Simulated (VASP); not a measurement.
# Ru (P6_3/mmc) in VASP: single point with PBE

Aim: the single point of Ru with PBE.

Program: VASP 6.6.1. These are calculated values, not measurements. Logs are shortened: lines on timing, memory, paths and dates and some standing lists are left out, and cuts for length are marked.

### Step 1. The cell of the first run

The structure is hexagonal, space group P6_3/mmc (No. 194). The conventional cell has a = 2.720 Å, b = 2.720 Å, c = 4.297 Å, α = 90.00°, β = 90.00°, γ = 120.00°. Within 3.5 Å of Ru (site symmetry -6m2) lie 12 Ru at 2.66 to 2.72 Å.

### Step 2. Single point, PBE

Input file INCAR:

```
PREC = Accurate
ENCUT = 520
EDIFF = 1E-7
ISMEAR = 0
SIGMA = 0.1
LREAL = False
LASPH = True
NELM = 100
ALGO = Fast
ISIF = 2
LWAVE = False
LCHARG = False
GGA = PE
NBANDS = 66
```

Input file KPOINTS:

```
Automatic mesh
0
Gamma
  8 6 6
```

Input file POSCAR:

```
Ru
1.0
    0.0000000000      0.0000000000      4.2967763067
   -5.4399715442      0.0000000000      0.0000000000
    2.7199857721     -4.7111535532      0.0000000000
Ru
8
Direct
    0.2500000000      0.3333333333      0.1666666667
    0.2500000000      0.3333333333      0.6666666667
    0.2500000000      0.8333333333      0.1666666667
    0.2500000000      0.8333333333      0.6666666667
    0.7500000000      0.1666666667      0.3333333333
    0.7500000000      0.1666666667      0.8333333333
    0.7500000000      0.6666666667      0.3333333333
    0.7500000000      0.6666666667      0.8333333333
```

Potentials or basis: VASP PAW PBE potentials, release 64 (Ru_pv).

Launch:

```console
$ cat potpaw_PBE.64/Ru_pv/POTCAR > POTCAR
$ mpirun -np 1 vasp_std > vasp.out
```

OUTCAR:

```text
PREC = Accurate
   ENCUT = 520
   EDIFF = 1E-7
   ISMEAR = 0
   LREAL = False
   LASPH = True
   NELM = 100
   ISIF = 2
   GGA = PE

 ion  position               nearest neighbor table
   1  0.250  0.333  0.167-   5 2.66   5 2.66   7 2.66   7 2.66   6 2.66   6 2.66   3 2.72   3 2.72
                             4 2.72   2 2.72   2 2.72   4 2.72
   2  0.250  0.333  0.667-   6 2.66   6 2.66   8 2.66   8 2.66   5 2.66   5 2.66   4 2.72   4 2.72
                             3 2.72   3 2.72   1 2.72   1 2.72
   3  0.250  0.833  0.167-   7 2.66   7 2.66   5 2.66   5 2.66   8 2.66   8 2.66   1 2.72   1 2.72
                             2 2.72   2 2.72   4 2.72   4 2.72
   4  0.250  0.833  0.667-   8 2.66   8 2.66   6 2.66   6 2.66   7 2.66   7 2.66   2 2.72   2 2.72
                             1 2.72   1 2.72   3 2.72   3 2.72
   5  0.750  0.167  0.333-   1 2.66   1 2.66   3 2.66   3 2.66   2 2.66   2 2.66   7 2.72   7 2.72
                             8 2.72   8 2.72   6 2.72   6 2.72
   6  0.750  0.167  0.833-   2 2.66   2 2.66   4 2.66   4 2.66   1 2.66   1 2.66   8 2.72   8 2.72
                             7 2.72   5 2.72   5 2.72   7 2.72
   7  0.750  0.667  0.333-   3 2.66   3 2.66   1 2.66   1 2.66   4 2.66   4 2.66   5 2.72   5 2.72
                             6 2.72   8 2.72   8 2.72   6 2.72
   8  0.750  0.667  0.833-   4 2.66   4 2.66   2 2.66   2 2.66   3 2.66   3 2.66   6 2.72   6 2.72
                             5 2.72   7 2.72   7 2.72   5 2.72

  LATTYP: Found a hexagonal cell.
 ALAT       =     5.4399715442
 C/A-ratio  =     0.7898527174

  Lattice vectors:

 A1 = (  -5.4399715442,   0.0000000000,   0.0000000000)
 A2 = (   2.7199857721,  -4.7111535532,   0.0000000000)
 A3 = (   0.0000000000,   0.0000000000,   4.2967763067)

Analysis of symmetry for initial positions (statically):
=====================================================================
 Subroutine PRICEL returns following result:

  LATTYP: Found a hexagonal cell.
 ALAT       =     2.7199857721
 C/A-ratio  =     1.5797054348

  Lattice vectors:

 A1 = (  -2.7199857721,   0.0000000000,   0.0000000000)
 A2 = (   1.3599928860,  -2.3555767766,   0.0000000000)
 A3 = (   0.0000000000,   0.0000000000,   4.2967763067)

   4 primitive cells build up your supercell.

 Routine SETGRP: Setting up the symmetry group for a
 hexagonal supercell.

 Subroutine GETGRP returns: Found 24 space group operations
 (whereof 12 operations were pure point group operations)
 out of a pool of 24 trial point group operations.

The static configuration has the point symmetry D_3d.
 The point group associated with its full space group is D_6h.

Analysis of symmetry for dynamics (positions and initial velocities):
=====================================================================
 Subroutine PRICEL returns following result:

  LATTYP: Found a hexagonal cell.
 ALAT       =     2.7199857721
 C/A-ratio  =     1.5797054348

  Lattice vectors:

 A1 = (  -2.7199857721,   0.0000000000,   0.0000000000)
 A2 = (   1.3599928860,  -2.3555767766,   0.0000000000)
 A3 = (   0.0000000000,   0.0000000000,   4.2967763067)

   4 primitive cells build up your supercell.

 Routine SETGRP: Setting up the symmetry group for a
 hexagonal supercell.

 Subroutine GETGRP returns: Found 24 space group operations
 (whereof 12 operations were pure point group operations)
 out of a pool of 24 trial point group operations.

The dynamic configuration has the point symmetry D_3d.
 The point group associated with its full space group is D_6h.

 Subroutine INISYM returns: Found 24 space group operations
 (whereof 12 operations are pure point group operations),
 and found     4 'primitive' translations

----------------------------------------------------------------------------------------

                                     Primitive cell

  volume of cell :      27.5300

  direct lattice vectors                    reciprocal lattice vectors
    -2.719985772  0.000000000  0.000000000    -0.367648982 -0.212262239  0.000000000
     1.359992886 -2.355576777  0.000000000     0.000000000 -0.424524477  0.000000000
     0.000000000  0.000000000  4.296776307     0.000000000  0.000000000  0.232732618

  length of vectors
     2.719985772  2.719985772  4.296776307     0.424524477  0.424524477  0.232732618

  position of ions in fractional coordinates (direct lattice)
     0.666666667  0.333333333  0.250000000
     0.333333333  0.666666667  0.750000000

  ion indices of the primitive-cell ions
   primitive index   ion index
                 1           1
                 2           5

----------------------------------------------------------------------------------------

 KPOINTS: Automatic mesh

Automatic generation of k-mesh.
 Grid dimensions read from file:
 generate k-points for:    8    6    6

 Generating k-lattice:

  Cartesian coordinates                     Fractional coordinates (reciprocal lattice)
     0.000000000  0.000000000  0.029091577     0.125000000  0.000000000  0.000000000
    -0.030637415 -0.017688520  0.000000000     0.000000000  0.166666667  0.000000000
     0.000000000 -0.035377040  0.000000000     0.000000000  0.000000000  0.166666667

  Length of vectors
     0.029091577  0.035377040  0.035377040

  Shift w.r.t. Gamma in fractional coordinates (k-lattice)
     0.000000000  0.000000000  0.000000000

 Subroutine IBZKPT returns following result:
 ===========================================

 Found     35 irreducible k-points:

 Following reciprocal coordinates:
            Coordinates               Weight
  0.000000  0.000000  0.000000      1.000000
  0.125000  0.000000  0.000000      2.000000
  0.250000  0.000000  0.000000      2.000000
  0.375000  0.000000  0.000000      2.000000
  0.500000  0.000000  0.000000      1.000000
  0.000000  0.166667 -0.000000      6.000000
[... 16 lines left out ...]
  0.250000  0.166667  0.166667     12.000000
  0.375000  0.166667  0.166667     12.000000
 [... further k-points ...]
   k-points           NKPTS =     35   k-points in BZ     NKDIM =     35   number of bands    NBANDS=     66
   number of dos      NEDOS =    301   number of ions     NIONS =      8
   total plane-waves  NPLWV =  51200
   dimension x,y,z NGX =    32 NGY =   40 NGZ =   40
   dimension x,y,z NGXF=    64 NGYF=   80 NGZF=   80
   ions per type =               8
   NGX,Y,Z   is equivalent  to a cutoff of  12.38, 12.22, 12.22 a.u.
   NGXF,Y,Z  is equivalent  to a cutoff of  24.76, 24.45, 24.45 a.u.
 SYSTEM =  unknown system
   PREC   = accura    normal or accurate (medium, high low for compatibility)
   ISTART =      0    job   : 0-new  1-cont  2-samecut
   ICHARG =      2    charge: 1-file 2-atom 10-const
   ISPIN  =      1    spin polarized calculation?
   LNONCOLLINEAR =      F non collinear calculations
   LSORBIT =      F    spin-orbit coupling
   LASPH  =      T    aspherical Exc in radial PAW
   ENCUT  =  520.0 eV  38.22 Ry    6.18 a.u.   7.99 10.11 10.11*2*pi/ulx,y,z
   NELM   =    100;   NELMIN=  2; NELMDL= -5     # of ELM steps
   EDIFF  = 0.1E-06   stopping-criterion for ELM
   LREAL  =      F    real-space projection
   EDIFFG = 0.1E-05   stopping-criterion for IOM
   NSW    =      0    number of steps for IOM
   IBRION =     -1    ionic relax: 0-MD 1-quasi-New 2-CG
   NFREE  =      0    steps in history (QN), initial steepest desc. (CG)
   ISIF   =      2    stress and relaxation
   ISYM   =      2    0-nonsym 1-usesym 2-fastsym
   POTIM  = 0.5000    time-step for ionic-motion
   TEBEG  =    0.0;   TEEND  =   0.0 temperature during run
   PSTRESS=    0.0 pullay stress
   NELECT =     112.0000    total number of electrons
   NUPDOWN=      -1.0000    fix difference up-down
   EMIN   =  10.00;   EMAX   =-10.00  energy-range for DOS
   EFERMI =   0.00;   METHOD = LEGACY
   ISMEAR =     0;   SIGMA  =   0.10  broadening in eV -4-tet -1-fermi 0-gaus
   EFERMI_NEDOS =   21; number of points for ismear=-14 and -15
   IALGO  =     68    algorithm
   IMIX   =      4    mixing-type and parameters
     AMIX     =   0.40;   BMIX     =  1.00
     AMIX_MAG =   1.60;   BMIX_MAG =  1.00
  volume/ion in A,a.u.               =      13.77        92.89
  Fermi-wavevector in a.u.,A,eV,Ry     =   1.646362  3.111173 36.878691  2.710507
  Thomas-Fermi vector in A             =   2.736003
   LORBIT       =      0    0 simple, 1 ext, 2 COOP (PROOUT), +10 PAW based schemes
   GGA     = PE    functional components
   LHFCALC =     F    Hartree Fock is set to
   AEXX    =    0.0000 exact exchange contribution
   IVDW    =     0    specifies the selected vdW correction
   LEPSILON=     F    determine dielectric tensor
   LRPA    =     F    only Hartree local field effects (RPA)
 non-spin polarized calculation
 RMM-DIIS sequential band-by-band and
 Gauss-broadening in eV      SIGMA  =   0.10
  energy-cutoff  :      520.00
  volume of cell :      110.12
 maximum number of plane-waves:      3004
 NGX is ok and might be reduce to    32
   NGX = 15   NGY = 21   NGZ = 21

 number of electron     112.0000052 magnetization

 Free energy of the ion-electron system (eV)
  ---------------------------------------------------
  ext. energy  EPLUGINS =         0.00000000
  ---------------------------------------------------
  free energy    TOTEN  =       -73.93170042 eV

  energy without entropy =      -73.89759899  energy(sigma->0) =      -73.91464970

 E-fermi :  12.6188     XC(G=0): -14.0348

 val. band max:       12.6168856086   @ k =   0.3750   0.5000   0.0000
 cond. band min:      12.6218759358   @ k =   0.5000   0.1667  -0.0000
 fundamental gap:      0.0049903272
 Fermi energy:        12.6187895242

 k-point     1 :       0.0000    0.0000    0.0000
  band No.  band energies     occupation
      1     -31.0075      2.00000
      2     -30.8294      2.00000
      3     -30.8294      2.00000
      4     -30.8294      2.00000
      5     -30.6463      2.00000
      6     -30.6463      2.00000
[... 58 lines left out ...]
     65      14.4668      0.00000
     66      14.4668      0.00000

 k-point     2 :       0.1250    0.0000    0.0000
  band No.  band energies     occupation
      1     -30.9678      2.00000
      2     -30.8633      2.00000
      3     -30.8633      2.00000
      4     -30.8633      2.00000
      5     -30.6829      2.00000
      6     -30.6829      2.00000
[... 58 lines left out ...]
     65      14.3655      0.00000
     66      14.3655      0.00000

 k-point     3 :       0.2500    0.0000    0.0000
  band No.  band energies     occupation
      1     -30.9129      2.00000
      2     -30.9129      2.00000
      3     -30.9129      2.00000
      4     -30.8540      2.00000
      5     -30.7650      2.00000
      6     -30.7650      2.00000
[... 1438 lines left out ...]
     65      14.2988      0.00000
     66      14.7472      0.00000

 k-point    24 :       0.3750    0.1667    0.1667
  band No.  band energies     occupation
      1     -30.8710      2.00000
      2     -30.8452      2.00000
      3     -30.8452      2.00000
      4     -30.8037      2.00000
      5     -30.7538      2.00000
      6     -30.7538      2.00000
[... 58 lines left out ...]
     65      14.2578      0.00000
     66      14.6376      0.00000

 [... further k-points ...]
[... 5 lines left out ...]
  --------------------------------------------------------------------------------------
  -------------------------------------------------------------------------------------
  Total       -0.0940228     -0.0940228     -0.1484068      0.0000000     -0.0000000      0.0000000
  in kB       -1.3679721     -1.3679721     -2.1592238      0.0000000     -0.0000000      0.0000000
  external PRESSURE =      -1.6317227 kB  Pullay stress =       0.0000000 kB

 VOLUME and BASIS-vectors are now :
 -----------------------------------------------------------------------------
  energy-cutoff  :      520.00
  volume of cell :      110.12
      direct lattice vectors                 reciprocal lattice vectors
     0.000000000  0.000000000  4.296776307     0.000000000  0.000000000  0.232732618
    -5.439971544  0.000000000  0.000000000    -0.183824491 -0.106131119  0.000000000
     2.719985772 -4.711153553  0.000000000     0.000000000 -0.212262239  0.000000000

 POSITION                                       TOTAL-FORCE (eV/Angst)
 -----------------------------------------------------------------------------------
     -1.35999     -0.78519      1.07419         0.000000      0.000000      0.000000
      0.00000     -3.14077      1.07419         0.000000      0.000000     -0.000000
     -4.07998     -0.78519      1.07419         0.000000      0.000000     -0.000000
     -2.71999     -3.14077      1.07419         0.000000     -0.000000      0.000000
     -0.00000     -1.57038      3.22258         0.000000     -0.000000      0.000000
      1.35999     -3.92596      3.22258        -0.000000      0.000000     -0.000000
     -2.71999     -1.57038      3.22258        -0.000000     -0.000000     -0.000000
     -1.35999     -3.92596      3.22258        -0.000000     -0.000000      0.000000
 -----------------------------------------------------------------------------------
    total drift:                               -0.000000     -0.000000      0.000000

  FREE ENERGIE OF THE ION-ELECTRON SYSTEM (eV)
  ---------------------------------------------------
  free  energy   TOTEN  =       -73.9317004164 eV

  energy  without entropy=      -73.8975989894  energy(sigma->0) =      -73.91464970
```

Wall time 3.5 min (1 thread of Intel Xeon Platinum 8375C at 2.90GHz (Ice Lake), shared host); peak memory 0.32 GiB.

What came out:

- Free energy: -73.9317 eV
- Pressure: -0.2 GPa
- Band gap on the k mesh: zero (bands 56 and 57 overlap by 1.60 eV)
